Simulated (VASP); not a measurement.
Here is a VASP 6.6.1 calculation.

The input POSCAR:

```
BP
1.0
    0.0000000000      2.2683156780      2.2229493645
    2.2683156780      0.0000000000      2.2229493645
    2.2683156780      2.2683156780      0.0000000000
B P
1 1
Direct
    0.0000000000      0.0000000000      0.0000000000
    0.2500000000      0.2500000000      0.2500000000
```

The input INCAR.step1:

```
PREC = Accurate
ENCUT = 500
EDIFF = 1E-8
ISMEAR = 0
SIGMA = 0.01
LREAL = False
LASPH = True
NELM = 60
ALGO = Normal
LWAVE = True
LCHARG = False
GGA = PE
```

Contents of INCAR.step2:

```
PREC = Accurate
ENCUT = 500
EDIFF = 1E-8
ISMEAR = 0
SIGMA = 0.01
LREAL = False
LASPH = True
NELM = 1
ALGO = Exact
LWAVE = True
LCHARG = False
GGA = PE
NBANDS = 99
LOPTICS = True
ISTART = 1
```

The input INCAR.step3:

```
PREC = Accurate
ENCUT = 500
EDIFF = 1E-8
ISMEAR = 0
SIGMA = 0.01
LREAL = False
LASPH = True
ALGO = EVGW0
LWAVE = False
LCHARG = False
GGA = PE
NELMGW = 1
NBANDS = 99
ENCUTGW = 150.0
NOMEGA = 96
PRECFOCK = Fast
ISTART = 1
NBANDSGW = 12
OMEGAMAX = 30
```

The input KPOINTS:

```
regular mesh
0
Gamma
  6 6 6
```

Potentials or basis: VASP PAW PBE potentials, release 64 (B_GW, P_GW).

Run with:

```sh
$ cat potpaw_PBE.64/B_GW/POTCAR potpaw_PBE.64/P_GW/POTCAR > POTCAR
$ cp INCAR.step1 INCAR
$ mpirun -np 1 vasp_std > vasp.out
$ cp INCAR.step2 INCAR
$ mpirun -np 1 vasp_std > vasp.out
$ cp INCAR.step3 INCAR
$ mpirun -np 1 vasp_std > vasp.out
```

Task: Estimate the quasiparticle gap.

Result: 1.66 eV.

Task: What does it give for the least direct quasiparticle gap?

Result: 4.12 eV.

Task: What does it give for the band gap of the starting levels on the mesh?

Result: 1.01 eV.

Caveat: the k points lie up to 0.40 Å⁻¹ apart; bands, screening cutoff and mesh are small and nothing is extrapolated, so the quasiparticle values aren't converged.

Run time: the VASP run behind this (2 atoms in its input) needed 13 min of wall time on one MPI rank of Intel Xeon 8259CL. The host was shared with other jobs.
